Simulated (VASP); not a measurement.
Wanted: the native input for a VASP 6.6.1 run.

```yaml
Task: single point
Functional: PBEsol
Potentials_or_basis: VASP PAW PBE potentials, release 64 (W_sv, F)
Cutoff: 520 eV
k_mesh: 8 × 8 × 14
Occupations: gaussian, width 0.1 eV
Spin: collinear spin
Starting_moments: "[2.5, 2.5, 0.0, 0.0, 0.0, 0.0] μB"
Dipole_correction: no
Further_INCAR_settings: ALGO = Fast; EDIFF = 1e-06; NBANDS = 41
```

The structure of WF2 lies in POSCAR:

```
WF2
1.0
    5.0484193338      0.0000000000      0.0000000000
    0.0000000000      5.0484193338      0.0000000000
    0.0000000000      0.0000000000      2.4446087433
W F
2 4
Direct
    0.0000000000      0.0000000000      0.0000000000
    0.5000000000      0.5000000000      0.5000000000
    0.2783836548      0.2783836548      0.0000000000
    0.7216163452      0.7216163452      0.0000000000
    0.7783836548      0.2216163452      0.5000000000
    0.2216163452      0.7783836548      0.5000000000
```

The input as run:

INCAR

```
ALGO     = Fast           # electronic algorithm
EDIFF    = 1E-6           # SCF threshold, eV
ENCUT    = 520            # plane-wave cutoff, eV
GGA      = PS             # functional
ISIF     = 2              # what is computed and relaxed
ISMEAR   = 0              # smearing method
ISPIN    = 2              # spin polarisation
LASPH    = True           # aspherical terms in the spheres
LCHARG   = False          # write CHGCAR
LMAXMIX  = 4              # l up to which the mixer works
LORBIT   = 11             # projections on sites
LREAL    = False          # projectors in reciprocal space
LWAVE    = False          # write WAVECAR
MAGMOM   = 2.5 2.5 0 0 0 0 # initial moments
NBANDS   = 41             # bands
NELM     = 150            # most SCF steps
PREC     = Accurate       # precision mode
SIGMA    = 0.1            # smearing width, eV
```

KPOINTS

```
k-points
0
Gamma
  8 8 14
```

Potentials or basis: VASP PAW PBE potentials, release 64 (W_sv, F).

Command:

```bash
$ cat potpaw_PBE.64/W_sv/POTCAR potpaw_PBE.64/F/POTCAR > POTCAR
$ mpirun -np 1 vasp_std > vasp.out
```

It gave:

The pressure is 64.1 GPa and the largest force is 0.952 eV/Å. The band gap on the k mesh is zero (filled and empty bands overlap). The net moment is 0.00 μB per cell and the valence electrons inside the program's atomic spheres are W 12.52; F 6.16.

Caveat: the stress differs along the axes, from 59 to 74 GPa; the PAW data sets were made with another functional, which shifts forces and pressure a little; spin-orbit coupling is left out, which moves the levels of the heavy elements.

It took 11 min on 1 thread of Oxide Virtual Turin-like Processor, on a shared host, peak memory 0.46 GiB.
